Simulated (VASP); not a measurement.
# TiGa2Se4 (I-4) in VASP: notebook

The runs below take TiGa2Se4 through single point, with r2SCAN.

All numbers are computed with VASP 6.6.1; they aren't measurements. Logs are shortened: lines on timing, memory, paths and dates and some standing lists are left out, and cuts for length are marked.

## (1) The cell of the first run

The structure is tetragonal, space group I-4 (No. 82). The conventional cell has a = 5.604 Å, b = 5.604 Å, c = 10.470 Å, α = 90.00°, β = 90.00°, γ = 90.00°. Se (site symmetry 1) has 2 Ga at 2.31 to 2.37 Å and 1 Ti at 2.44 Å within 3.1 Å. Within 3.1 Å of Ga (site symmetry -4) lie 4 Se at 2.31 Å. Within 3.1 Å of Ga (site symmetry -4) lie 4 Se at 2.37 Å. Within 3.2 Å of Ti (site symmetry -4) lie 4 Se at 2.44 Å.

## (2) Single point, r2SCAN

File POSCAR:

```
TiGa2Se4
1.0
    0.0000000000      5.6035743200      0.0000000000
    5.6035743200      0.0000000000      0.0000000000
    2.8017866600      2.8017866600     -5.2347506800
Se Ga Ti
4 2 1
Direct
    0.3900000000      0.3800000000      0.7400000000
    0.6200000000      0.1300000000      0.2600000000
    0.8700000000      0.8800000000      0.7400000000
    0.1200000000      0.6100000000      0.2600000000
    0.7500000000      0.2500000000      0.5000000000
    0.5000000000      0.5000000000      0.0000000000
    0.0000000000      0.0000000000      0.0000000000
```

File INCAR.step1:

```
SYSTEM = TiGa2Se4
  PREC = Accurate
  ENCUT = 520
  ISMEAR = 1
  SIGMA = 0.015
  LREAL = .False.
  LASPH = .True.
  NELM = 100
  NBANDS = 40
  GGA = PE
  ALGO = Normal
  EDIFF = 1E-4
  LWAVE = .True.
  LCHARG = .False.
```

File INCAR.step2:

```
SYSTEM = TiGa2Se4
  PREC = Accurate
  ENCUT = 520
  EDIFF = 1E-6
  ISMEAR = 1
  SIGMA = 0.015
  LREAL = .False.
  LASPH = .True.
  NELM = 100
  ALGO = Normal
  ISIF = 2
  LWAVE = .False.
  LCHARG = .False.
  METAGGA = R2SCAN
  LMIXTAU = .True.
  NBANDS = 40
  ISTART = 1
```

File KPOINTS:

```
regular mesh
0
Gamma
  4 4 4
  0 0 0
```

Potentials or basis: VASP PAW PBE potentials, release 64 (Se, Ga_d, Ti_sv).

Command:

```
cat potpaw_PBE.64/Se/POTCAR potpaw_PBE.64/Ga_d/POTCAR potpaw_PBE.64/Ti_sv/POTCAR > POTCAR
cp INCAR.step1 INCAR
mpirun -np 1 vasp_std > vasp.out
cp INCAR.step2 INCAR
mpirun -np 1 vasp_std > vasp.out
```

OUTCAR:

```text
SYSTEM = TiGa2Se4
   PREC = Accurate
   ENCUT = 520
   EDIFF = 1E-6
   ISMEAR = 1
   LREAL = .False.
   LASPH = .True.
   NELM = 100
   ISIF = 2
   METAGGA = R2SCAN
   ISTART = 1

 ion  position               nearest neighbor table
   1  0.390  0.380  0.740-   5 2.31   6 2.37   7 2.44
   2  0.620  0.130  0.260-   5 2.31   6 2.37   7 2.44
   3  0.870  0.880  0.740-   5 2.31   6 2.37   7 2.44
   4  0.120  0.610  0.260-   5 2.31   6 2.37   7 2.44
   5  0.750  0.250  0.500-   2 2.31   1 2.31   3 2.31   4 2.31
   6  0.500  0.500  0.000-   1 2.37   2 2.37   4 2.37   3 2.37
   7  0.000  0.000  0.000-   3 2.44   2 2.44   4 2.44   1 2.44

  LATTYP: Found a body centered tetragonal cell.
 ALAT       =     5.6035743200
 C/A-ratio  =     1.8683612927

  Lattice vectors:

 A1 = (  -2.8017866600,   2.8017876600,   5.2347506800)
 A2 = (   2.8017876600,  -2.8017866600,   5.2347506800)
 A3 = (   2.8017866600,   2.8017866600,  -5.2347506800)

Analysis of symmetry for initial positions (statically):
=====================================================================
 Subroutine PRICEL returns:
 Original cell was already a primitive cell.

 Routine SETGRP: Setting up the symmetry group for a
 body centered tetragonal supercell.

 Subroutine GETGRP returns: Found  4 space group operations
 (whereof  4 operations were pure point group operations)
 out of a pool of 16 trial point group operations.

The static configuration has the point symmetry S_4 .

Analysis of symmetry for dynamics (positions and initial velocities):
=====================================================================
 Subroutine PRICEL returns:
 Original cell was already a primitive cell.

 Routine SETGRP: Setting up the symmetry group for a
 body centered tetragonal supercell.

 Subroutine GETGRP returns: Found  4 space group operations
 (whereof  4 operations were pure point group operations)
 out of a pool of 16 trial point group operations.

The dynamic configuration has the point symmetry S_4 .

 Subroutine INISYM returns: Found  4 space group operations
 (whereof  4 operations are pure point group operations),
 and found     1 'primitive' translations

----------------------------------------------------------------------------------------

                                     Primitive cell

  volume of cell :     164.3714

  direct lattice vectors                    reciprocal lattice vectors
     0.000000000  5.603574320  0.000000000     0.000000000  0.178457524  0.095515516
     5.603574320  0.000000000  0.000000000     0.178457524  0.000000000  0.095515516
     2.801786660  2.801786660 -5.234750680     0.000000000  0.000000000 -0.191031065

  length of vectors
     5.603574320  5.603574320  6.565259451     0.202411219  0.202411219  0.191031065

  position of ions in fractional coordinates (direct lattice)
     0.390000000  0.380000000  0.740000000
     0.620000000  0.130000000  0.260000000
     0.870000000  0.880000000  0.740000000
     0.120000000  0.610000000  0.260000000
     0.750000000  0.250000000  0.500000000
     0.500000000  0.500000000  0.000000000
     0.000000000  0.000000000  0.000000000

  ion indices of the primitive-cell ions
   primitive index   ion index
                 1           1
                 2           2
                 3           3
                 4           4
                 5           5
                 6           6
                 7           7

----------------------------------------------------------------------------------------

 KPOINTS: regular mesh

Automatic generation of k-mesh.
 Grid dimensions read from file:
 generate k-points for:    4    4    4

 Generating k-lattice:

  Cartesian coordinates                     Fractional coordinates (reciprocal lattice)
     0.000000000  0.044614381  0.023878879     0.250000000  0.000000000  0.000000000
     0.044614381  0.000000000  0.023878879     0.000000000  0.250000000  0.000000000
     0.000000000  0.000000000 -0.047757766     0.000000000  0.000000000  0.250000000

  Length of vectors
     0.050602805  0.050602805  0.047757766

  Shift w.r.t. Gamma in fractional coordinates (k-lattice)
     0.000000000  0.000000000  0.000000000

 Subroutine IBZKPT returns following result:
 ===========================================

 Found     14 irreducible k-points:

 Following reciprocal coordinates:
            Coordinates               Weight
  0.000000  0.000000  0.000000      1.000000
  0.250000  0.000000  0.000000      8.000000
  0.500000  0.000000  0.000000      4.000000
  0.250000  0.250000  0.000000      8.000000
  0.500000  0.250000  0.000000      8.000000
 -0.250000  0.500000  0.000000      8.000000
 -0.250000  0.250000  0.000000      4.000000
  0.500000  0.500000  0.000000      2.000000
  0.000000  0.000000  0.250000      2.000000
  0.500000  0.000000  0.250000      4.000000
 -0.250000  0.000000  0.250000      8.000000
  0.500000  0.500000  0.250000      2.000000
 -0.250000 -0.250000  0.250000      4.000000
  0.000000  0.000000  0.500000      1.000000
   k-points           NKPTS =     14   k-points in BZ     NKDIM =     14   number of bands    NBANDS=     40
   number of dos      NEDOS =    301   number of ions     NIONS =      7
   total plane-waves  NPLWV =  88200
   dimension x,y,z NGX =    42 NGY =   42 NGZ =   50
   dimension x,y,z NGXF=    84 NGYF=   84 NGZF=  100
   ions per type =               4   2   1
   NGX,Y,Z   is equivalent  to a cutoff of  12.46, 12.46, 12.66 a.u.
   NGXF,Y,Z  is equivalent  to a cutoff of  24.92, 24.92, 25.32 a.u.
 SYSTEM =  TiGa2Se4
   PREC   = accura    normal or accurate (medium, high low for compatibility)
   ISTART =      1    job   : 0-new  1-cont  2-samecut
   ICHARG =      0    charge: 1-file 2-atom 10-const
   ISPIN  =      1    spin polarized calculation?
   LNONCOLLINEAR =      F non collinear calculations
   LSORBIT =      F    spin-orbit coupling
   LASPH  =      T    aspherical Exc in radial PAW
   ENCUT  =  520.0 eV  38.22 Ry    6.18 a.u.  10.42 10.42 12.21*2*pi/ulx,y,z
   NELM   =    100;   NELMIN=  2; NELMDL=  0     # of ELM steps
   EDIFF  = 0.1E-05   stopping-criterion for ELM
   LREAL  =      F    real-space projection
   EDIFFG = 0.1E-04   stopping-criterion for IOM
   NSW    =      0    number of steps for IOM
   IBRION =     -1    ionic relax: 0-MD 1-quasi-New 2-CG
   NFREE  =      0    steps in history (QN), initial steepest desc. (CG)
   ISIF   =      2    stress and relaxation
   ISYM   =      2    0-nonsym 1-usesym 2-fastsym
   POTIM  = 0.5000    time-step for ionic-motion
   TEBEG  =    0.0;   TEEND  =   0.0 temperature during run
   PSTRESS=    0.0 pullay stress
   NELECT =      62.0000    total number of electrons
   NUPDOWN=      -1.0000    fix difference up-down
   EMIN   =  10.00;   EMAX   =-10.00  energy-range for DOS
   EFERMI =   0.00;   METHOD = LEGACY
   ISMEAR =     1;   SIGMA  =   0.01  broadening in eV -4-tet -1-fermi 0-gaus
   EFERMI_NEDOS =   21; number of points for ismear=-14 and -15
   IALGO  =     38    algorithm
   IMIX   =      4    mixing-type and parameters
     AMIX     =   0.40;   BMIX     =  1.00
     AMIX_MAG =   1.60;   BMIX_MAG =  1.00
  volume/ion in A,a.u.               =      23.48       158.46
  Fermi-wavevector in a.u.,A,eV,Ry     =   1.182851  2.235264 19.036401  1.399136
  Thomas-Fermi vector in A             =   2.319097
   LORBIT       =      0    0 simple, 1 ext, 2 COOP (PROOUT), +10 PAW based schemes
   METAGGA = R2SCAN    functional components
   LHFCALC =     F    Hartree Fock is set to
   AEXX    =    0.0000 exact exchange contribution
   IVDW    =     0    specifies the selected vdW correction
   LEPSILON=     F    determine dielectric tensor
   LRPA    =     F    only Hartree local field effects (RPA)
 non-spin polarized calculation
 Methfessel and Paxton  Order N= 1 SIGMA  =   0.01
  energy-cutoff  :      520.00
  volume of cell :      164.37
 maximum number of plane-waves:      4444
 NGX is ok and might be reduce to    42

 number of electron      61.9999999 magnetization

 Free energy of the ion-electron system (eV)
  ---------------------------------------------------
  ext. energy  EPLUGINS =         0.00000000
  ---------------------------------------------------
  free energy    TOTEN  =       -97.27006085 eV

  energy without entropy =      -97.26959392  energy(sigma->0) =      -97.26990520

 E-fermi :   5.0804     XC(G=0):  -9.9908

 val. band max:        5.0422689523   @ k =   0.5000   0.2500   0.0000
 cond. band min:       5.0815754298   @ k =  -0.2500  -0.2500   0.2500
 fundamental gap:      0.0393064776
 Fermi energy:         5.0803832539

 k-point     1 :       0.0000    0.0000    0.0000
  band No.  band energies     occupation
      1     -54.9841      2.00000
      2     -30.3161      2.00000
      3     -30.3160      2.00000
      4     -30.1802      2.00000
      5     -12.2131      2.00000
      6     -12.1920      2.00000
[... 32 lines left out ...]
     39       8.9871      0.00000
     40       8.9872      0.00000

 k-point     2 :       0.2500    0.0000    0.0000
  band No.  band energies     occupation
      1     -54.9841      2.00000
      2     -30.3161      2.00000
      3     -30.3160      2.00000
      4     -30.1802      2.00000
      5     -12.2173      2.00000
      6     -12.1994      2.00000
[... 32 lines left out ...]
     39       8.4458      0.00000
     40       8.9543      0.00000

 k-point     3 :       0.5000    0.0000    0.0000
  band No.  band energies     occupation
      1     -54.9841      2.00000
      2     -30.3162      2.00000
      3     -30.3160      2.00000
      4     -30.1802      2.00000
      5     -12.2214      2.00000
      6     -12.2064      2.00000
[... 423 lines left out ...]
  band No.  band energies     occupation
      1     -54.9841      2.00000
      2     -30.3161      2.00000
      3     -30.3161      2.00000
      4     -30.1802      2.00000
      5     -12.2241      2.00000
      6     -12.2022      2.00000
[... 32 lines left out ...]
     39       8.3907      0.00000
     40       8.9179      0.00000

 k-point    14 :       0.0000    0.0000    0.5000
  band No.  band energies     occupation
      1     -54.9841      2.00000
      2     -30.3161      2.00000
      3     -30.3161      2.00000
      4     -30.1802      2.00000
      5     -12.2014      2.00000
      6     -12.1940      2.00000
[... 32 lines left out ...]
     39       7.9318      0.00000
     40       8.0815      0.00000

------------------------ aborting loop because EDIFF is reached ----------------------------------------

  FORCE on cell =-STRESS in cart. coord.  units (eV):
  Direction    XX          YY          ZZ          XY          YZ          ZX
  --------------------------------------------------------------------------------------
  -------------------------------------------------------------------------------------
  Total        8.9266667      8.9266667      8.2262238      0.0000161      0.0000008      0.0000008
  in kB       87.0108935     87.0108935     80.1834663      0.0001572      0.0000077      0.0000077
  external PRESSURE =      84.7350844 kB  Pullay stress =       0.0000000 kB

 VOLUME and BASIS-vectors are now :
 -----------------------------------------------------------------------------
  energy-cutoff  :      520.00
  volume of cell :      164.37
      direct lattice vectors                 reciprocal lattice vectors
     0.000000000  5.603574320  0.000000000     0.000000000  0.178457524  0.095515516
     5.603574320  0.000000000  0.000000000     0.178457524  0.000000000  0.095515516
     2.801786660  2.801786660 -5.234750680     0.000000000  0.000000000 -0.191031065

 POSITION                                       TOTAL-FORCE (eV/Angst)
 -----------------------------------------------------------------------------------
      4.20268      4.25872     -3.87372         0.486936     -1.010869     -0.004704
      1.45693      4.20268     -1.36104        -1.010869     -0.486936      0.004704
      7.00447      6.94843     -3.87372        -0.486936      1.010869     -0.004704
      4.14664      1.40089     -1.36104         1.010869      0.486936      0.004704
      2.80179      5.60357     -2.61738        -0.000000     -0.000000      0.000000
      2.80179      2.80179      0.00000        -0.000000     -0.000000      0.000000
      0.00000      0.00000      0.00000        -0.000000     -0.000000      0.000000
 -----------------------------------------------------------------------------------
    total drift:                               -0.000182     -0.000206      0.000378

  FREE ENERGIE OF THE ION-ELECTRON SYSTEM (eV)
  ---------------------------------------------------
  free  energy   TOTEN  =       -97.2700608454 eV

  energy  without entropy=      -97.2695939176  energy(sigma->0) =      -97.26990520
```

Run time: 8.2 min. Hardware: 1 thread of AMD EPYC 7R13 (Zen 3), shared host; peak memory 0.33 GiB.

What came out:

```yaml
Free_energy: -97.2701 eV
Pressure: 8.5 GPa
Largest_force: 1.122 eV/Å
Band_gap_on_the_k_mesh: zero (bands 31 and 32 overlap by 0.57 eV)
```

Forces on the atoms (eV/Å):
```
Se   0.487 -1.011 -0.005
Se  -1.011 -0.487  0.005
Se  -0.487  1.011 -0.005
Se   1.011  0.487  0.005
Ga   0.000  0.000  0.000
Ga   0.000  0.000  0.000
Ti   0.000  0.000  0.000
```

Stress tensor (GPa, compression positive):
```
8.70 0.00 0.00
0.00 8.70 0.00
0.00 0.00 8.02
```

Caveat: the cell stands under pressure; the PAW data sets were made with another functional, which shifts forces and pressure a little.

## (3) Single point, r2SCAN

POSCAR is that of step 2.

File INCAR.step1:

```
PREC = Accurate
ENCUT = 520
ISMEAR = 0
SIGMA = 0.005
LREAL = False
LASPH = True
NELM = 60
NBANDS = 40
GGA = PE
ALGO = Normal
EDIFF = 1E-4
LWAVE = True
LCHARG = False
```

File INCAR.step2:

```
PREC = Accurate
ENCUT = 520
EDIFF = 1E-6
ISMEAR = 0
SIGMA = 0.005
LREAL = False
LASPH = True
NELM = 60
ALGO = Normal
ISIF = 2
LWAVE = False
LCHARG = False
METAGGA = R2SCAN
LMIXTAU = True
NBANDS = 40
ISTART = 1
```

File KPOINTS:

```
regular mesh
0
Gamma
  4 4 4
```

Potentials or basis: VASP PAW PBE potentials, release 64 (Se, Ga_d, Ti_sv).

Command:

```
cat potpaw_PBE.64/Se/POTCAR potpaw_PBE.64/Ga_d/POTCAR potpaw_PBE.64/Ti_sv/POTCAR > POTCAR
cp INCAR.step1 INCAR
mpirun -np 1 vasp_std > vasp.out
cp INCAR.step2 INCAR
mpirun -np 1 vasp_std > vasp.out
```

It took 6.8 min on 1 thread of AMD EPYC 7R13 (Zen 3), shared host; peak memory 0.34 GiB.

The run converged. Its results:

```
Free energy            : -97.2699 eV
Pressure               : 8.5 GPa
Largest force          : 1.122 eV/Å
Band gap on the k mesh : zero (bands 31 and 32 overlap by 0.57 eV)
```

Forces on the atoms (eV/Å):
```
Se   0.487 -1.010 -0.002
Se  -1.010 -0.487  0.002
Se  -0.487  1.010 -0.002
Se   1.010  0.487  0.002
Ga   0.000  0.000  0.000
Ga   0.000  0.000  0.000
Ti   0.000  0.000  0.000
```

Stress tensor (GPa, compression positive):
```
8.70 0.00 0.00
0.00 8.70 0.00
0.00 0.00 8.00
```

Levels at points of the mesh, in eV from the Fermi level:
| k point | band 29 | band 30 | band 31 | band 32 | band 33 | band 34 |
| --- | --- | --- | --- | --- | --- | --- |
| (0.00, 0.00, 0.00) | -3.02 | -3.02 | -0.57 | 0.12 | 0.57 | 0.90 |
| (0.50, 0.00, 0.00) | -3.43 | -3.05 | 0.00 | 0.24 | 0.56 | 0.70 |
| (0.50, 0.50, 0.00) | -3.09 | -2.95 | -0.15 | 0.37 | 0.61 | 0.67 |
| (0.00, 0.00, 0.50) | -3.13 | -3.13 | -0.95 | -0.53 | 0.23 | 0.23 |

Caveat: the cell stands under pressure; the PAW data sets were made with another functional, which shifts forces and pressure a little.

The gap in the log of VASP goes by the Fermi energy; the results here count the filled bands.